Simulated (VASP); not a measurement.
**Al: relaxation of cell and atoms with PBE**

Crystal: Al.

```
CELL_PARAMETERS angstrom
1.44842 -2.31375 0.00000
1.44842 2.31375 0.00000
0.00000 0.00000 2.80515
ATOMIC_POSITIONS crystal
Al 0.00000 0.00000 0.50000
```

```
Program                : VASP 6.6.1
Task                   : relaxation of cell and atoms
Functional             : PBE
Potentials or basis    : VASP PAW PBE potentials, release 64 (Al)
Cutoff                 : 600 eV
k mesh                 : 22 × 22 × 20
Occupations            : gaussian, width 0.1 eV
Spin                   : no spin polarisation
Dipole correction      : no
Further INCAR settings : ALGO = Fast; EDIFF = 1e-06; IBRION = 2; EDIFFG = -0.01; NSW = 100; ISIF = 3
```

* Relaxed volume: 18.77 Å³/atom
* Relaxed cell: a = 2.780 Å, b = 2.780 Å, c = 2.805 Å, α = 90.00°, β = 90.00°, γ = 120.01°
* Space group after relaxing (to 0.1 Å): P6/mmm (No. 191)
* Energy gained by relaxing: 9.8 meV/atom
* Ionic steps: 7
* Pressure after relaxing: 0.0 GPa
* Band gap on the k mesh: zero (an odd number of electrons rules out a gap without spin polarisation)

Stress tensor (GPa, compression positive):
```
 0.04  0.00  0.00
 0.00  0.03  0.00
 0.00  0.00 -0.06
```

Step by step:
| step | energy change (eV) | largest force (eV/Å) | pressure (GPa) | volume (Å³) |
| --- | --- | --- | --- | --- |
| 1 | 0.0000 | 0.0000 | 0.19 | 18.80 |
| 2 | -0.0051 | 0.0000 | -0.17 | 18.86 |
| 3 | -0.0087 | 0.0000 | -0.51 | 18.93 |
| 4 | -0.0074 | 0.0000 | -0.83 | 19.04 |
| 5 | -0.0093 | 0.0000 | -0.68 | 18.97 |
| 6 | -0.0096 | 0.0000 | 0.36 | 18.67 |
| 7 | -0.0098 | 0.0000 | 0.00 | 18.77 |

Final structure:
```
CELL_PARAMETERS angstrom
1.38970 -2.40757 0.00000
1.38970 2.40757 0.00000
0.00000 0.00000 2.80516
ATOMIC_POSITIONS crystal
Al 0.00000 0.00000 0.50000
```

Levels at points of the mesh, in eV from the Fermi level:
```tsv
k point	band 1	band 2	band 3	band 4	band 5
(0.00, 0.00, 0.00)	-10.12	7.34	7.46	12.97	13.06
(0.50, 0.00, 0.00)	-3.92	-3.84	7.64	7.77	12.69
(0.50, 0.50, 0.00)	-3.92	-3.84	7.64	7.77	12.68
(0.00, 0.00, 0.50)	-6.29	-4.64	15.06	15.07	16.22
(0.50, 0.00, 0.50)	-0.86	0.57	0.66	2.37	10.68
(0.50, 0.50, 0.50)	-0.86	0.57	0.66	2.37	10.68
```

It took 3.2 min on 1 thread of Intel(R) Xeon(R) Platinum 8488C (Sapphire Rapids), with other jobs on the host, peak memory 0.31 GiB.
